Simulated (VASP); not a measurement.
# TaSi6 (P-1) in VASP: notebook

TaSi6 is run at these levels: PBE; tasks: single point, relaxation of cell and atoms.

Program: VASP 6.6.1. These are calculated values, not measurements. Logs are shortened: lines on timing, memory, paths and dates and some standing lists are left out, and cuts for length are marked.

## 1. The cell of the first run

The typed cell holds 7 atoms: a = 4.660 Å, b = 4.666 Å, c = 5.478 Å, α = 79.58°, β = 80.90°, γ = 75.80°.

## 2. Single point, PBE

INCAR

```
SYSTEM = TaSi6
PREC     = Accurate       ! precision mode
ENCUT    = 520            ! plane-wave cutoff, eV
EDIFF    = 1E-6           ! SCF threshold, eV
ISMEAR   = 0              ! smearing method
SIGMA    = 0.1            ! smearing width, eV
LREAL    = .FALSE.        ! projectors in reciprocal space
LASPH    = .TRUE.         ! aspherical terms in the spheres
NELM     = 100            ! most SCF steps
ALGO     = Normal         ! electronic algorithm
ISIF     = 2              ! what is computed and relaxed
LWAVE    = .FALSE.        ! write WAVECAR
LCHARG   = .TRUE.         ! write CHGCAR
GGA      = PE             ! functional
LELF     = .TRUE.         ! ELF
LVHAR    = .TRUE.       
NBANDS   = 26             ! bands
```

KPOINTS

```
Automatic mesh
0
G
  4 4 4
  0 0 0
```

POSCAR

```
TaSi6
1.0
    4.6322805489     -0.4378345303      0.2606458867
    1.5721259205      4.3926859961     -0.0898133322
    0.6581100966      0.9264466096      5.3590925142
Ta Si
1 6
Direct
    0.0000000000      0.0000000000      0.0000000000
    0.1853736893      0.5057093902      0.7948099330
    0.5465728714      0.9300097493      0.7480619230
    0.7352065715      0.4022900020      0.6552233807
    0.2647934285      0.5977099980      0.3447766193
    0.4534271286      0.0699902507      0.2519380770
    0.8146263107      0.4942906098      0.2051900670
```

Potentials or basis: VASP PAW PBE potentials, release 64 (Ta_pv, Si).

Started as:

```bash
> cat potpaw_PBE.64/Ta_pv/POTCAR potpaw_PBE.64/Si/POTCAR > POTCAR
> mpirun -np 1 vasp_std > vasp.out
```

OUTCAR:

```text
SYSTEM = TaSi6
   PREC = Accurate
   ENCUT = 520
   EDIFF = 1E-6
   ISMEAR = 0
   LREAL = .FALSE.
   LASPH = .TRUE.
   NELM = 100
   ISIF = 2
   GGA = PE

 ion  position               nearest neighbor table
   1  0.000  0.000  0.000-   4 2.63   5 2.63   2 2.64   7 2.64   3 2.67   6 2.67   7 2.70   2 2.70
                             6 2.81   3 2.81
   2  0.185  0.506  0.795-   5 2.41   4 2.51   4 2.52   7 2.61   1 2.64   1 2.70   3 2.83   3 2.85
                             6 3.14
   3  0.547  0.930  0.748-   4 2.51   4 2.52   1 2.67   6 2.76   1 2.81   2 2.83   2 2.85   6 2.89
                             7 3.14
   4  0.735  0.402  0.655-   7 2.41   2 2.51   3 2.51   3 2.52   2 2.52   1 2.63   5 2.86   5 3.01

   5  0.265  0.598  0.345-   2 2.41   7 2.51   6 2.51   6 2.52   7 2.52   1 2.63   4 2.86   4 3.01

   6  0.453  0.070  0.252-   5 2.51   5 2.52   1 2.67   3 2.76   1 2.81   7 2.83   7 2.85   3 2.89
                             2 3.14
   7  0.815  0.494  0.205-   4 2.41   5 2.51   5 2.52   2 2.61   1 2.64   1 2.70   6 2.83   6 2.85
                             3 3.14

  LATTYP: Found a triclinic cell.
 ALAT       =     4.6602208572
 B/A-ratio  =     1.2293381731
 C/A-ratio  =     1.7544719049
 COS(alpha) =     0.0112182397
 COS(beta)  =     0.6039878472
 COS(gamma) =     0.6135889042

  Lattice vectors:

 A1 = (   4.6322805489,  -0.4378345303,   0.2606458867)
 A2 = (   3.0601546284,  -4.8305205264,   0.3504592189)
 A3 = (   5.5462963728,   3.0284048562,  -5.1882599597)

Analysis of symmetry for initial positions (statically):
=====================================================================
 Subroutine PRICEL returns:
 Original cell was already a primitive cell.

 Routine SETGRP: Setting up the symmetry group for a
 triclinic supercell.

 Subroutine GETGRP returns: Found  2 space group operations
 (whereof  2 operations were pure point group operations)
 out of a pool of  2 trial point group operations.

The static configuration has the point symmetry S_2 .

Analysis of symmetry for dynamics (positions and initial velocities):
=====================================================================
 Subroutine PRICEL returns:
 Original cell was already a primitive cell.

 Routine SETGRP: Setting up the symmetry group for a
 triclinic supercell.

 Subroutine GETGRP returns: Found  2 space group operations
 (whereof  2 operations were pure point group operations)
 out of a pool of  2 trial point group operations.

The dynamic configuration has the point symmetry S_2 .

 Subroutine INISYM returns: Found  2 space group operations
 (whereof  2 operations are pure point group operations),
 and found     1 'primitive' translations

----------------------------------------------------------------------------------------

                                     Primitive cell

  volume of cell :     112.7739

  direct lattice vectors                    reciprocal lattice vectors
     4.632280549 -0.437834530  0.260645887     0.209481212 -0.075232600 -0.012719078
     1.572125920  4.392685996 -0.089813332     0.022947417  0.218608042 -0.040609601
     0.658110097  0.926446610  5.359092514    -0.009803793  0.007322692  0.186536786

  length of vectors
     4.660220857  4.666405105  5.478255634     0.222944157  0.223528969  0.186937713

  position of ions in fractional coordinates (direct lattice)
     0.000000000  0.000000000  0.000000000
     0.185373689  0.505709390  0.794809933
     0.546572871  0.930009749  0.748061923
     0.735206572  0.402290002  0.655223381
     0.264793428  0.597709998  0.344776619
     0.453427129  0.069990251  0.251938077
     0.814626311  0.494290610  0.205190067

  ion indices of the primitive-cell ions
   primitive index   ion index
                 1           1
                 2           2
                 3           3
                 4           4
                 5           5
                 6           6
                 7           7

----------------------------------------------------------------------------------------

 KPOINTS: Automatic mesh

Automatic generation of k-mesh.
 Grid dimensions read from file:
 generate k-points for:    4    4    4

 Generating k-lattice:

  Cartesian coordinates                     Fractional coordinates (reciprocal lattice)
     0.052370303 -0.018808150 -0.003179769     0.250000000 -0.000000000  0.000000000
     0.005736854  0.054652011 -0.010152400     0.000000000  0.250000000 -0.000000000
    -0.002450948  0.001830673  0.046634196     0.000000000  0.000000000  0.250000000

  Length of vectors
     0.055736039  0.055882242  0.046734428

  Shift w.r.t. Gamma in fractional coordinates (k-lattice)
     0.000000000  0.000000000  0.000000000

 Subroutine IBZKPT returns following result:
 ===========================================

 Found     36 irreducible k-points:

 Following reciprocal coordinates:
            Coordinates               Weight
  0.000000  0.000000  0.000000      1.000000
  0.250000 -0.000000  0.000000      2.000000
  0.500000 -0.000000  0.000000      1.000000
 -0.000000  0.250000 -0.000000      2.000000
  0.250000  0.250000  0.000000      2.000000
  0.500000  0.250000  0.000000      2.000000
[... 16 lines left out ...]
  0.000000 -0.250000  0.250000      2.000000
  0.250000 -0.250000  0.250000      2.000000
 [... further k-points ...]
   k-points           NKPTS =     36   k-points in BZ     NKDIM =     36   number of bands    NBANDS=     26
   number of dos      NEDOS =    301   number of ions     NIONS =      7
   total plane-waves  NPLWV =  54432
   dimension x,y,z NGX =    36 NGY =   36 NGZ =   42
   dimension x,y,z NGXF=    72 NGYF=   72 NGZF=   84
   ions per type =               1   6
   NGX,Y,Z   is equivalent  to a cutoff of  12.84, 12.83, 12.75 a.u.
   NGXF,Y,Z  is equivalent  to a cutoff of  25.68, 25.65, 25.49 a.u.
 SYSTEM =  TaSi6
   PREC   = accura    normal or accurate (medium, high low for compatibility)
   ISTART =      0    job   : 0-new  1-cont  2-samecut
   ICHARG =      2    charge: 1-file 2-atom 10-const
   ISPIN  =      1    spin polarized calculation?
   LNONCOLLINEAR =      F non collinear calculations
   LSORBIT =      F    spin-orbit coupling
   LASPH  =      T    aspherical Exc in radial PAW
   ENCUT  =  520.0 eV  38.22 Ry    6.18 a.u.   8.66  8.68 10.19*2*pi/ulx,y,z
   NELM   =    100;   NELMIN=  2; NELMDL= -5     # of ELM steps
   EDIFF  = 0.1E-05   stopping-criterion for ELM
   LREAL  =      F    real-space projection
   EDIFFG = 0.1E-04   stopping-criterion for IOM
   NSW    =      0    number of steps for IOM
   IBRION =     -1    ionic relax: 0-MD 1-quasi-New 2-CG
   NFREE  =      0    steps in history (QN), initial steepest desc. (CG)
   ISIF   =      2    stress and relaxation
   ISYM   =      2    0-nonsym 1-usesym 2-fastsym
   POTIM  = 0.5000    time-step for ionic-motion
   TEBEG  =    0.0;   TEEND  =   0.0 temperature during run
   PSTRESS=    0.0 pullay stress
   NELECT =      35.0000    total number of electrons
   NUPDOWN=      -1.0000    fix difference up-down
   EMIN   =  10.00;   EMAX   =-10.00  energy-range for DOS
   EFERMI =   0.00;   METHOD = LEGACY
   ISMEAR =     0;   SIGMA  =   0.10  broadening in eV -4-tet -1-fermi 0-gaus
   EFERMI_NEDOS =   21; number of points for ismear=-14 and -15
   IALGO  =     38    algorithm
   IMIX   =      4    mixing-type and parameters
     AMIX     =   0.40;   BMIX     =  1.00
     AMIX_MAG =   1.60;   BMIX_MAG =  1.00
  volume/ion in A,a.u.               =      16.11       108.72
  Fermi-wavevector in a.u.,A,eV,Ry     =   1.108395  2.094563 16.715299  1.228540
  Thomas-Fermi vector in A             =   2.244922
   LORBIT       =      0    0 simple, 1 ext, 2 COOP (PROOUT), +10 PAW based schemes
   GGA     = PE    functional components
   LHFCALC =     F    Hartree Fock is set to
   AEXX    =    0.0000 exact exchange contribution
   IVDW    =     0    specifies the selected vdW correction
   LEPSILON=     F    determine dielectric tensor
   LRPA    =     F    only Hartree local field effects (RPA)
 non-spin polarized calculation
 Gauss-broadening in eV      SIGMA  =   0.10
  energy-cutoff  :      520.00
  volume of cell :      112.77
 maximum number of plane-waves:      3061
 NGX is ok and might be reduce to    36

 number of electron      34.9999999 magnetization

 Free energy of the ion-electron system (eV)
  ---------------------------------------------------
  ext. energy  EPLUGINS =         0.00000000
  ---------------------------------------------------
  free energy    TOTEN  =       -43.36021678 eV

  energy without entropy =      -43.35036575  energy(sigma->0) =      -43.35529126

 E-fermi :   8.0691     XC(G=0): -10.9816

 val. band max:        8.0635188170   @ k =  -0.2500   0.2500   0.5000
 cond. band min:       8.1015295717   @ k =   0.2500   0.2500   0.0000
 fundamental gap:      0.0380107546
 Fermi energy:         8.0690910108

 k-point     1 :       0.0000    0.0000    0.0000
  band No.  band energies     occupation
      1     -26.1110      2.00000
      2     -25.9607      2.00000
      3     -25.8931      2.00000
      4      -4.9580      2.00000
      5      -0.6720      2.00000
      6       0.5001      2.00000
[... 18 lines left out ...]
     25      12.5388      0.00000
     26      12.7845      0.00000

 k-point     2 :       0.2500   -0.0000    0.0000
  band No.  band energies     occupation
      1     -26.1109      2.00000
      2     -25.9614      2.00000
      3     -25.8952      2.00000
      4      -4.5067      2.00000
      5      -1.1132      2.00000
      6      -0.5030      2.00000
[... 18 lines left out ...]
     25      12.6348      0.00000
[... 608 lines left out ...]
     25      12.6586      0.00000
     26      12.8307      0.00000

 k-point    24 :       0.2500   -0.2500    0.2500
  band No.  band energies     occupation
      1     -26.1109      2.00000
      2     -25.9629      2.00000
      3     -25.8971      2.00000
      4      -3.6469      2.00000
      5      -1.4555      2.00000
      6      -1.0596      2.00000
[... 18 lines left out ...]
     25      12.1492      0.00000
     26      12.5402      0.00000

 [... further k-points ...]

------------------------ aborting loop because EDIFF is reached ----------------------------------------

  FORCE on cell =-STRESS in cart. coord.  units (eV):
  Direction    XX          YY          ZZ          XY          YZ          ZX
  --------------------------------------------------------------------------------------
  -------------------------------------------------------------------------------------
  Total        0.0875352      0.1038697      0.0048103     -0.1456374     -0.0662886      0.0552894
  in kB        1.2436114      1.4756755      0.0683403     -2.0690688     -0.9417609      0.7854951
  external PRESSURE =       0.9292091 kB  Pullay stress =       0.0000000 kB

 VOLUME and BASIS-vectors are now :
 -----------------------------------------------------------------------------
  energy-cutoff  :      520.00
  volume of cell :      112.77
      direct lattice vectors                 reciprocal lattice vectors
     4.632280549 -0.437834530  0.260645887     0.209481212 -0.075232600 -0.012719078
     1.572125920  4.392685996 -0.089813332     0.022947417  0.218608042 -0.040609601
     0.658110097  0.926446610  5.359092514    -0.009803793  0.007322692  0.186536786

 POSITION                                       TOTAL-FORCE (eV/Angst)
 -----------------------------------------------------------------------------------
      0.00000      0.00000      0.00000        -0.000000      0.000000      0.000000
      2.17681      2.87661      4.26236        -0.003618     -0.000567     -0.011551
      4.48628      4.53897      4.06787         0.008642     -0.002673     -0.007879
      4.46934      2.05226      3.66690        -0.004603      0.008917     -0.007207
      2.39317      2.82903      1.86302         0.004603     -0.008917      0.007207
      2.37624      0.34233      1.46206        -0.008642      0.002673      0.007879
      4.68570      2.00469      1.26757         0.003618      0.000567      0.011551
 -----------------------------------------------------------------------------------
    total drift:                               -0.000000     -0.000000     -0.000000

  FREE ENERGIE OF THE ION-ELECTRON SYSTEM (eV)
  ---------------------------------------------------
  free  energy   TOTEN  =       -43.3602167755 eV

  energy  without entropy=      -43.3503657463  energy(sigma->0) =      -43.35529126
```

It took 74 s on 1 thread of Intel Xeon Platinum 8488C (Sapphire Rapids), shared host; peak memory 0.27 GiB.

Results:

- Free energy: -43.3602 eV
- Pressure: 0.1 GPa
- Largest force: 0.012 eV/Å
- Band gap on the k mesh: zero (an odd number of electrons rules out a gap without spin polarisation)

Forces in eV/Å, atoms in the order of the input:
```
Ta   0.000  0.000  0.000
Si  -0.004 -0.001 -0.012
Si   0.009 -0.003 -0.008
Si  -0.005  0.009 -0.007
Si   0.005 -0.009  0.007
Si  -0.009  0.003  0.008
Si   0.004  0.001  0.012
```

Caveat: spin-orbit coupling is left out, which moves the levels of the heavy elements; an odd number of electrons without spin polarisation forces a metal; a magnetic or distorted state may lie lower.

(Continued in part 2 of 2.)

The gap in the log of VASP goes by the Fermi energy; the results here count the filled bands.